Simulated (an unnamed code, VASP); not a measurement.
# AlN in VASP and in the unnamed code

INCAR

```
PREC = Accurate
ENCUT = 600
EDIFF = 1E-6
ISMEAR = 0
SIGMA = 0.05
LREAL = F
LASPH = T
NELM = 120
ALGO = Normal
ISIF = 2
LWAVE = F
LCHARG = F
GGA = PE
NBANDS = 16
GGA_COMPAT = F
```

The input KPOINTS:

```
regular mesh
0
Gamma
  8 8 6
```

Contents of POSCAR:

```
AlN
1.0
    3.1110016497      0.0000000000      0.0000000000
   -1.5555008249      2.6942064599      0.0000000000
    0.0000000000      0.0000000000      4.9779991970
Al N
2 2
Direct
    0.3333333333      0.6666666667      0.0000000000
    0.6666666667      0.3333333333      0.5000000000
    0.3333333333      0.6666666667      0.3850000000
    0.6666666667      0.3333333333      0.8850000000
```

Input for the unnamed code:

```yaml
crystal:
  lattice:
    - [3.1110016497, 0.0, 0.0]
    - [-1.5555008249, 2.6942064599, 0.0]
    - [0.0, 0.0, 4.977999197]
  atoms:
    - { symbol: Al, position: [0.3333333333, 0.6666666667, 0.0] }
    - { symbol: Al, position: [0.6666666667, 0.3333333333, 0.5] }
    - { symbol: "N", position: [0.3333333333, 0.6666666667, 0.385] }
    - { symbol: "N", position: [0.6666666667, 0.3333333333, 0.885] }
basis:
  ecutwfc: 420
  ecutrho_ratio: 4
kpoints:
  mp_grid: { grid: [8, 8, 6] }
hamiltonian:
  xc: pbe
scf:
  occupations: { method: gaussian, width: 0.05 }
output:
  forces: true
  stress: true
  eigenvalues: true
```

Alike in both runs: task single point; functional PBE; k mesh 8 × 8 × 6; occupations gaussian, width 0.05 eV; no spin polarisation.

|  | VASP | unnamed code |
| --- | --- | --- |
| version | VASP 6.6.1 | unnamed code |
| potentials or method | VASP PAW PBE potentials, release 64 (Al, N) | scalar-relativistic, plane waves, PAW |
| plane-wave cutoff (eV) | 600 | 420 |
| valence electrons in the cell | 16 | 16 |

```csv
,VASP,unnamed code,unnamed code less VASP
gap on the k mesh at the Fermi level (eV),4.17,4.15,-0.011
least direct gap on the mesh (eV),4.17,4.15,-0.011
pressure (GPa),3.7,4.0,+0.38
"traceless stress, the component that is largest in VASP (GPa)",-1.21,-1.24,-0.039
rms of the force components (eV/Å),0.105,0.104,-0.0007
```

Atom by atom the forces differ by 0.001 eV/Å (rms over components). With one functional, cell and mesh, what is left measures potentials, basis and numerics.

Cost of the runs:

|  | VASP | unnamed code |
| --- | --- | --- |
| wall time | not given | 0.51 s |
| run on | 1 core | 4 threads |
| processor | Intel Xeon 8259CL | Arm Neoverse V2 |
| launch command | `mpirun -np 1 vasp_std > vasp.out` | `dft run input.yaml --threads 4 --pin off --max-ram 8192MiB --backend cpu --events-out ev --progress --plain --runs-dir out` |

Each run was timed once on a host shared with other jobs, which can slow it. A time includes anything else that the run computed. The unnamed code was a development build.
